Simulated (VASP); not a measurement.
# Li (P6_3/mmc) in VASP: notebook

Runs on Li. Level: PBEsol. Tasks: single point.

Program: VASP 6.6.1. These are calculated values, not measurements. Logs are shortened: lines on timing, memory, paths and dates and some standing lists are left out, and cuts for length are marked.

### 1 The cell of the first run

Symmetry: P6_3/mmc, No. 194, hexagonal system. Conventional cell: a = 2.310 Å, b = 2.310 Å, c = 7.651 Å, α = 90.00°, β = 90.00°, γ = 120.00°. Within 3.1 Å of Li (site symmetry -3m) lie 12 Li at 2.31 to 2.33 Å. Li (site symmetry -6m2) has 12 Li at 2.31 to 2.33 Å within 3.1 Å.

This isn't the form of Li at room conditions, which is bcc.

### 2 Single point, PBEsol

INCAR

```
ALGO     = Normal         # electronic algorithm
EDIFF    = 1E-6           # SCF threshold, eV
ENCUT    = 750            # plane-wave cutoff, eV
GGA      = PS             # functional
GGA_COMPAT= F            
ISIF     = 2              # what is computed and relaxed
ISMEAR   = -1             # smearing method
LASPH    = T              # aspherical terms in the spheres
LCHARG   = T              # write CHGCAR
LELF     = T              # ELF
LREAL    = F              # projectors in reciprocal space
LVHAR    = T            
LWAVE    = F              # write WAVECAR
NBANDS   = 14             # bands
NELM     = 120            # most SCF steps
PREC     = Accurate       # precision mode
SIGMA    = 0.05           # smearing width, eV
```

KPOINTS

```
k-points
0
Gamma
  10 10 3
```

POSCAR

```
Li
1.0
    2.3098152370      0.0000000000      0.0000000000
   -1.1549076185      2.0003586733      0.0000000000
    0.0000000000      0.0000000000      7.6507917016
Li
4
Direct
    0.0000000000      0.0000000000      0.0000000000
    0.3333333333      0.6666666667      0.2500000000
    0.0000000000      0.0000000000      0.5000000000
    0.6666666667      0.3333333333      0.7500000000
```

Potentials or basis: VASP PAW PBE potentials, release 64 (Li_sv).

Started as:

```sh
$ cat potpaw_PBE.64/Li_sv/POTCAR > POTCAR
$ mpirun -np 1 vasp_std > vasp.out
```

OUTCAR:

```text
EDIFF = 1E-6
   ENCUT = 750
   GGA = PS
   ISIF = 2
   ISMEAR = -1
   LASPH = T
   LREAL = F
   NELM = 120
   PREC = Accurate

 ion  position               nearest neighbor table
   1  0.000  0.000  0.000-   2 2.33   4 2.33   4 2.33   2 2.33   4 2.33   2 2.33
   2  0.333  0.667  0.250-   1 2.33   3 2.33   1 2.33   3 2.33   1 2.33   3 2.33
   3  0.000  0.000  0.500-   2 2.33   4 2.33   4 2.33   2 2.33   4 2.33   2 2.33
   4  0.667  0.333  0.750-   1 2.33   3 2.33   1 2.33   3 2.33   1 2.33   3 2.33

  LATTYP: Found a hexagonal cell.
 ALAT       =     2.3098152370
 C/A-ratio  =     3.3122959703

  Lattice vectors:

 A1 = (   2.3098152370,   0.0000000000,   0.0000000000)
 A2 = (  -1.1549076185,   2.0003586733,   0.0000000000)
 A3 = (   0.0000000000,   0.0000000000,   7.6507917016)

Analysis of symmetry for initial positions (statically):
=====================================================================
 Subroutine PRICEL returns:
 Original cell was already a primitive cell.

 Routine SETGRP: Setting up the symmetry group for a
 hexagonal supercell.

 Subroutine GETGRP returns: Found 24 space group operations
 (whereof 12 operations were pure point group operations)
 out of a pool of 24 trial point group operations.

The static configuration has the point symmetry D_3d.
 The point group associated with its full space group is D_6h.

Analysis of symmetry for dynamics (positions and initial velocities):
=====================================================================
 Subroutine PRICEL returns:
 Original cell was already a primitive cell.

 Routine SETGRP: Setting up the symmetry group for a
 hexagonal supercell.

 Subroutine GETGRP returns: Found 24 space group operations
 (whereof 12 operations were pure point group operations)
 out of a pool of 24 trial point group operations.

The dynamic configuration has the point symmetry D_3d.
 The point group associated with its full space group is D_6h.

 Subroutine INISYM returns: Found 24 space group operations
 (whereof 12 operations are pure point group operations),
 and found     1 'primitive' translations

----------------------------------------------------------------------------------------

                                     Primitive cell

  volume of cell :      35.3502

  direct lattice vectors                    reciprocal lattice vectors
     2.309815237  0.000000000  0.000000000     0.432935061  0.249955174  0.000000000
    -1.154907619  2.000358673  0.000000000     0.000000000  0.499910348  0.000000000
     0.000000000  0.000000000  7.650791702     0.000000000  0.000000000  0.130705427

  length of vectors
     2.309815237  2.309815237  7.650791702     0.499910348  0.499910348  0.130705427

  position of ions in fractional coordinates (direct lattice)
     0.000000000  0.000000000  0.000000000
     0.333333333  0.666666667  0.250000000
     0.000000000  0.000000000  0.500000000
     0.666666667  0.333333333  0.750000000

  ion indices of the primitive-cell ions
   primitive index   ion index
                 1           1
                 2           2
                 3           3
                 4           4

----------------------------------------------------------------------------------------

 KPOINTS: k-points

Automatic generation of k-mesh.
 Grid dimensions read from file:
 generate k-points for:   10   10    3

 Generating k-lattice:

  Cartesian coordinates                     Fractional coordinates (reciprocal lattice)
     0.043293506  0.024995517  0.000000000     0.100000000  0.000000000  0.000000000
     0.000000000  0.049991035  0.000000000     0.000000000  0.100000000  0.000000000
     0.000000000  0.000000000  0.043568476     0.000000000  0.000000000  0.333333333

  Length of vectors
     0.049991035  0.049991035  0.043568476

  Shift w.r.t. Gamma in fractional coordinates (k-lattice)
     0.000000000  0.000000000  0.000000000

 Subroutine IBZKPT returns following result:
 ===========================================

 Found     28 irreducible k-points:

 Following reciprocal coordinates:
            Coordinates               Weight
  0.000000  0.000000  0.000000      1.000000
  0.100000  0.000000  0.000000      6.000000
  0.200000  0.000000  0.000000      6.000000
  0.300000  0.000000  0.000000      6.000000
  0.400000 -0.000000  0.000000      6.000000
  0.500000  0.000000  0.000000      3.000000
[... 16 lines left out ...]
  0.300000  0.100000  0.333333     24.000000
  0.400000  0.100000  0.333333     24.000000
 [... further k-points ...]
   k-points           NKPTS =     28   k-points in BZ     NKDIM =     28   number of bands    NBANDS=     14
   number of dos      NEDOS =    301   number of ions     NIONS =      4
   total plane-waves  NPLWV =  40320
   dimension x,y,z NGX =    24 NGY =   24 NGZ =   70
   dimension x,y,z NGXF=    48 NGYF=   48 NGZF=  140
   ions per type =               4
   NGX,Y,Z   is equivalent  to a cutoff of  17.27, 17.27, 15.21 a.u.
   NGXF,Y,Z  is equivalent  to a cutoff of  34.55, 34.55, 30.42 a.u.
 SYSTEM =  unknown system
   PREC   = accura    normal or accurate (medium, high low for compatibility)
   ISTART =      0    job   : 0-new  1-cont  2-samecut
   ICHARG =      2    charge: 1-file 2-atom 10-const
   ISPIN  =      1    spin polarized calculation?
   LNONCOLLINEAR =      F non collinear calculations
   LSORBIT =      F    spin-orbit coupling
   LASPH  =      T    aspherical Exc in radial PAW
   ENCUT  =  750.0 eV  55.12 Ry    7.42 a.u.   5.16  5.16 17.08*2*pi/ulx,y,z
   NELM   =    120;   NELMIN=  2; NELMDL= -5     # of ELM steps
   EDIFF  = 0.1E-05   stopping-criterion for ELM
   LREAL  =      F    real-space projection
   EDIFFG = 0.1E-04   stopping-criterion for IOM
   NSW    =      0    number of steps for IOM
   IBRION =     -1    ionic relax: 0-MD 1-quasi-New 2-CG
   NFREE  =      0    steps in history (QN), initial steepest desc. (CG)
   ISIF   =      2    stress and relaxation
   ISYM   =      2    0-nonsym 1-usesym 2-fastsym
   POTIM  = 0.5000    time-step for ionic-motion
   TEBEG  =    0.0;   TEEND  =   0.0 temperature during run
   PSTRESS=    0.0 pullay stress
   NELECT =      12.0000    total number of electrons
   NUPDOWN=      -1.0000    fix difference up-down
   EMIN   =  10.00;   EMAX   =-10.00  energy-range for DOS
   EFERMI =   0.00;   METHOD = LEGACY
   ISMEAR =    -1;   SIGMA  =   0.05  broadening in eV -4-tet -1-fermi 0-gaus
   EFERMI_NEDOS =   21; number of points for ismear=-14 and -15
   IALGO  =     38    algorithm
   IMIX   =      4    mixing-type and parameters
     AMIX     =   0.40;   BMIX     =  1.00
     AMIX_MAG =   1.60;   BMIX_MAG =  1.00
  volume/ion in A,a.u.               =       8.84        59.64
  Fermi-wavevector in a.u.,A,eV,Ry     =   1.142014  2.158093 17.744662  1.304196
  Thomas-Fermi vector in A             =   2.278713
   LORBIT       =      0    0 simple, 1 ext, 2 COOP (PROOUT), +10 PAW based schemes
   GGA     = PS    functional components
   LHFCALC =     F    Hartree Fock is set to
   AEXX    =    0.0000 exact exchange contribution
   IVDW    =     0    specifies the selected vdW correction
   LEPSILON=     F    determine dielectric tensor
   LRPA    =     F    only Hartree local field effects (RPA)
 non-spin polarized calculation
  energy-cutoff  :      750.00
  volume of cell :       35.35
 maximum number of plane-waves:      1659
 NGX is ok and might be reduce to    24

 number of electron      12.0000001 magnetization

 Free energy of the ion-electron system (eV)
  ---------------------------------------------------
  ext. energy  EPLUGINS =         0.00000000
  ---------------------------------------------------
  free energy    TOTEN  =        -4.44818733 eV

  energy without entropy =       -4.43745460  energy(sigma->0) =       -4.44282097

 E-fermi :   3.9105     XC(G=0):  -9.3920

 val. band max:        3.7220890369   @ k =   0.1000   0.1000   0.3333
 cond. band min:       3.9803516431   @ k =   0.3000   0.0000   0.3333
 fundamental gap:      0.2582626062
 Fermi energy:         3.9105474097

 k-point     1 :       0.0000    0.0000    0.0000
  band No.  band energies     occupation
      1     -41.1626      2.00000
      2     -41.0002      2.00000
      3     -40.9934      2.00000
      4     -40.8290      2.00000
      5      -0.0669      2.00000
      6       1.0363      2.00000
      7       1.0371      2.00000
      8       3.2112      2.00000
      9      10.9373      0.00000
     10      17.8376      0.00000
     11      17.8483      0.00000
     12      26.0150      0.00000
     13      26.0150      0.00000
     14      26.9593      0.00000

 k-point     2 :       0.1000    0.0000    0.0000
  band No.  band energies     occupation
      1     -41.1328      2.00000
      2     -40.9780      2.00000
      3     -40.9712      2.00000
      4     -40.8147      2.00000
      5       0.0959      2.00000
      6       1.2441      2.00000
      7       1.2444      2.00000
      8       3.5811      1.99725
      9      10.7686      0.00000
     10      17.7556      0.00000
     11      17.7984      0.00000
     12      23.5824      0.00000
     13      24.0489      0.00000
     14      25.3162      0.00000
[... 343 lines left out ...]
      1     -40.8744      2.00000
      2     -40.8444      2.00000
      3     -40.7623      2.00000
      4     -40.7324      2.00000
      5       2.3458      2.00000
      6       2.8057      2.00000
      7       4.7862      0.00000
      8       6.3528      0.00000
      9      10.4384      0.00000
     10      12.2793      0.00000
     11      15.0222      0.00000
     12      15.1266      0.00000
     13      16.2582      0.00000
     14      16.9433      0.00000

 k-point    24 :       0.4000    0.1000    0.3333
  band No.  band energies     occupation
      1     -40.8064      2.00000
      2     -40.7880      2.00000
      3     -40.7374      2.00000
      4     -40.7191      2.00000
      5       3.5982      1.99613
      6       4.0338      0.15659
      7       5.6344      0.00000
      8       6.4893      0.00000
      9      10.6992      0.00000
     10      11.0625      0.00000
     11      12.3172      0.00000
     12      13.4332      0.00000
     13      15.3127      0.00000
     14      17.0727      0.00000

 [... further k-points ...]

------------------------ aborting loop because EDIFF is reached ----------------------------------------

  FORCE on cell =-STRESS in cart. coord.  units (eV):
  Direction    XX          YY          ZZ          XY          YZ          ZX
  --------------------------------------------------------------------------------------
  -------------------------------------------------------------------------------------
  Total        9.7877296      9.7877296      9.7917748      0.0000000     -0.0000000      0.0000000
  in kB      443.6097160    443.6097160    443.7930597      0.0000000     -0.0000000      0.0000000
  external PRESSURE =     443.6708306 kB  Pullay stress =       0.0000000 kB

 VOLUME and BASIS-vectors are now :
 -----------------------------------------------------------------------------
  energy-cutoff  :      750.00
  volume of cell :       35.35
      direct lattice vectors                 reciprocal lattice vectors
     2.309815237  0.000000000  0.000000000     0.432935061  0.249955174  0.000000000
    -1.154907619  2.000358673  0.000000000     0.000000000  0.499910348  0.000000000
     0.000000000  0.000000000  7.650791702     0.000000000  0.000000000  0.130705427

 POSITION                                       TOTAL-FORCE (eV/Angst)
 -----------------------------------------------------------------------------------
      0.00000      0.00000      0.00000        -0.000000      0.000000      0.000000
     -0.00000      1.33357      1.91270         0.000000      0.000000     -0.000000
      0.00000      0.00000      3.82540        -0.000000      0.000000      0.000000
      1.15491      0.66679      5.73809         0.000000     -0.000000     -0.000000
 -----------------------------------------------------------------------------------
    total drift:                               -0.000000      0.000000      0.000000

  FREE ENERGIE OF THE ION-ELECTRON SYSTEM (eV)
  ---------------------------------------------------
  free  energy   TOTEN  =        -4.4481873322 eV

  energy  without entropy=       -4.4374546019  energy(sigma->0) =       -4.44282097
```

It took 22 s on 1 thread of Intel Xeon (Emerald Rapids), shared host; peak memory 0.18 GiB.

Results:

| Item | Value |
| --- | --- |
| Free energy | -4.4482 eV |
| Pressure | 44.4 GPa |
| Band gap on the k mesh | zero (bands 6 and 7 overlap by 5.12 eV) |

Caveat: the cell stands under pressure; the PAW data sets were made with another functional, which shifts forces and pressure a little.

### 3 Single point, PBEsol

This run uses another cell than the first one, of 20.21 Å³/atom.

INCAR

```
SYSTEM = Li
PREC = Accurate
ENCUT = 750
EDIFF = 1E-6
ISMEAR = -1
SIGMA = 0.05
LREAL = .FALSE.
LASPH = .TRUE.
NELM = 120
ALGO = Normal
ISIF = 2
LWAVE = .FALSE.
LCHARG = .TRUE.
GGA = PS
LELF = .TRUE.
LVHAR = .TRUE.
NBANDS = 14
GGA_COMPAT = .FALSE.
```

KPOINTS

```
Automatic mesh
0
G
  10 10 3
  0 0 0
```

POSCAR

```
Li
1.0
    3.0785364445      0.0000000000      0.0000000000
   -1.5392682223      2.6660907674      0.0000000000
    0.0000000000      0.0000000000      9.8506362196
Li
4
Direct
    0.0000000000      0.0000000000      0.0000000000
    0.3333333333      0.6666666667      0.2500000000
    0.0000000000      0.0000000000      0.5000000000
    0.6666666667      0.3333333333      0.7500000000
```

Potentials or basis: VASP PAW PBE potentials, release 64 (Li_sv).

Started as:

```sh
$ cat potpaw_PBE.64/Li_sv/POTCAR > POTCAR
$ mpirun -np 1 vasp_std > vasp.out
```

Wall time 1.7 min (1 thread of Intel Xeon (Emerald Rapids), shared host); peak memory 0.24 GiB.

Results (log left out):

| Quantity | Value |
| --- | --- |
| Free energy | -7.8847 eV |
| Pressure | -0.1 GPa |
| Band gap on the k mesh | zero (bands 6 and 7 overlap by 3.91 eV) |

Levels at points of the mesh, in eV from the Fermi level:
| k point | band 2 | band 3 | band 4 | band 5 | band 6 | band 7 | band 8 | band 9 | band 10 | band 11 |
| --- | --- | --- | --- | --- | --- | --- | --- | --- | --- | --- |
| (0.00, 0.00, 0.00) | -45.84 | -45.84 | -45.83 | -3.52 | -2.37 | -2.37 | 0.15 | 3.14 | 8.36 | 8.37 |
| (0.50, 0.00, 0.00) | -45.83 | -45.83 | -45.82 | -0.05 | 0.50 | 0.72 | 1.29 | 3.37 | 3.42 | 5.05 |

Caveat: the PAW data sets were made with another functional, which shifts forces and pressure a little.

### 4 Single point, PBEsol

This run uses another cell than the first one, of 10.11 Å³/atom.

INCAR

```
SYSTEM = Li
PREC     = Accurate       ! precision mode
ENCUT    = 750            ! plane-wave cutoff, eV
EDIFF    = 1E-6           ! SCF threshold, eV
ISMEAR   = -1             ! smearing method
SIGMA    = 0.05           ! smearing width, eV
LREAL    = .FALSE.        ! projectors in reciprocal space
LASPH    = .TRUE.         ! aspherical terms in the spheres
NELM     = 120            ! most SCF steps
ALGO     = Normal         ! electronic algorithm
ISIF     = 2              ! what is computed and relaxed
LWAVE    = .FALSE.        ! write WAVECAR
LCHARG   = .FALSE.        ! write CHGCAR
GGA      = PS             ! functional
NBANDS   = 14             ! bands
GGA_COMPAT= .FALSE.
```

KPOINTS is that of step 3.

POSCAR

```
Li
1.0
    2.4160305074      0.0000000000      0.0000000000
   -1.2080152537      2.0923437957      0.0000000000
    0.0000000000      0.0000000000      7.9988030533
Li
4
Direct
    0.0000000000      0.0000000000      0.0000000000
    0.3333333333      0.6666666667      0.2500000000
    0.0000000000      0.0000000000      0.5000000000
    0.6666666667      0.3333333333      0.7500000000
```

Started as:

```sh
$ cat potpaw_PBE.64/Li_sv/POTCAR > POTCAR
$ mpirun -np 1 vasp_std > vasp.out
```

Run time: 12 s. Hardware: 1 thread of Intel Xeon 8481C, shared host; peak memory 0.18 GiB.

Results (log left out):

```
Free energy            : -5.6210 eV
Pressure               : 29.6 GPa
Band gap on the k mesh : zero (bands 6 and 7 overlap by 5.01 eV)
```

Levels at points of the mesh, in eV from the Fermi level:
| k point | band 3 | band 4 | band 5 | band 6 | band 7 | band 8 | band 9 | band 10 |
| --- | --- | --- | --- | --- | --- | --- | --- | --- |
| (0.00, 0.00, 0.00) | -44.94 | -44.83 | -4.04 | -2.86 | -2.86 | -0.53 | 6.11 | 12.71 |
| (0.50, 0.00, 0.00) | -44.79 | -44.76 | -0.32 | 0.77 | 0.84 | 2.13 | 6.38 | 6.65 |

Caveat: the cell stands under pressure; the PAW data sets were made with another functional, which shifts forces and pressure a little.

### 5 Overview

| cell | gap on the mesh (eV) | pressure (GPa) |
| --- | --- | --- |
| a = 2.310, b = 2.310, c = 7.651 Å, angles 90.0, 90.0, 120.0°, 4 atoms | none | 44.4 |
| a = 3.079, b = 3.079, c = 9.851 Å, angles 90.0, 90.0, 120.0°, 4 atoms | none | -0.1 |
| a = 2.416, b = 2.416, c = 7.999 Å, angles 90.0, 90.0, 120.0°, 4 atoms | none | 29.6 |

Alike in all rows: task single point; level PBEsol; potentials or basis VASP PAW PBE potentials, release 64 (Li_sv); no spin polarisation; k mesh 10 × 10 × 3; cutoff (eV) 750; smearing fermi-dirac 0.05 eV.

Caveats: the PAW data sets were made with another functional, which shifts forces and pressure a little; the cell stands under pressure (at least some runs).

Total energies depend on the potentials used, so only differences within one code and one set of settings carry meaning.

The gap in the log of VASP goes by the Fermi energy; the results here count the filled bands.